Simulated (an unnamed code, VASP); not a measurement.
One calculation of GeSe, two programs

```xyz
8
Lattice="10.8200 0.0000 0.0000 0.0000 3.8500 0.0000 0.0000 0.0000 4.4000" Properties=species:S:1:pos:R:3 pbc="T T T"
Ge    1.2993    0.9625    0.5088
Ge    9.5207    2.8875    3.8912
Ge    4.1107    2.8875    2.7088
Ge    6.7093    0.9625    1.6912
Se    9.2478    0.9625    2.1739
Se    1.5722    2.8875    2.2261
Se    6.9822    2.8875   -0.0261
Se    3.8378    0.9625    0.0261
```

Alike in both runs: functional PBE; k mesh 4 × 11 × 10; occupations fermi-dirac, width 0.02 eV; no spin polarisation.

The unnamed code relaxed the structure, and its values are those at the end. VASP's run is a single point on that final structure, the one shown.

```csv
,VASP,unnamed code
version,VASP 6.6.1,unnamed code
potentials or method,"VASP PAW PBE potentials, release 64 (Ge_d, Se)","plane-wave PAW, scalar-relativistic"
plane-wave cutoff (eV),500,420
valence electrons in the cell,80,120
```

|  | VASP | unnamed code | unnamed code less VASP |
| --- | --- | --- | --- |
| pressure (GPa) | 1.8 | 1.8 | -0.02 |
| rms of the force components (eV/Å) | 0.012 | 0.009 | -0.0031 |

VASP's potentials hold 80 valence electrons a cell and the unnamed code's 120, so a difference there can come from the potentials and not from the codes. The unnamed code's warnings: stress scf threshold loose.

How long it took:

|  | unnamed code | VASP |
| --- | --- | --- |
| wall time | 146 s | not given |
| run on | 1 thread | 1 core |
| processor | Intel Xeon 6975P-C (Granite Rapids) | virtual AMD Turin |
| launch command | `dft run input.yaml --threads 1 --pin off --max-ram 3072MiB --backend cpu --events-out ev --progress --plain --runs-dir out` | `mpirun -np 1 vasp_std > vasp.out` |

Each time is that of a single run on a host shared with other jobs, which can slow it. The unnamed code's time covers its whole relaxation, of 3 steps. The unnamed code was a development build. These times show the scale of the cost.
